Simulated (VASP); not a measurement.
The system is InP (zincblende type).

```
CELL_PARAMETERS angstrom
0.00000 2.97988 2.97988
2.97988 0.00000 2.97988
2.97988 2.97988 0.00000
ATOMIC_POSITIONS crystal
In 0.00000 0.00000 0.00000
P 0.25000 0.25000 0.25000
```

Base run:

- Program: VASP 6.6.1
- Functional: PBEsol
- Potentials or basis: VASP PAW PBE potentials, release 64 (In_d, P)
- Cutoff: 500 eV
- k mesh: 12 × 12 × 12
- Occupations: fermi-dirac, width 0.08 eV
- Spin: no spin polarisation

Its results: band gap on the k mesh 0.35 eV; pressure -2.5 GPa.

Q: The run is repeated on the same cell with these changes: functional from PBEsol to r2SCAN; cutoff from 500 eV to 550 eV. What comes out?

A: Band gap on the k mesh 0.88 eV; pressure -1.8 GPa.

Caveats: the PAW data sets were made with another functional, which shifts forces and pressure a little; spin-orbit coupling is left out, which moves the levels of the heavy elements; semilocal functionals underestimate gaps, and a narrow one can read as zero (at least some runs).

Wall-clock times with 2 atoms in the input: PBEsol single point, 23 s; r2SCAN single point, 93 s. They ran on one MPI rank of AMD EPYC 9R45 (Zen 5). Launch command: `mpirun -np 1 vasp_std > vasp.out`. This isn't a like-for-like benchmark. The hosts were shared, so the times are rough.
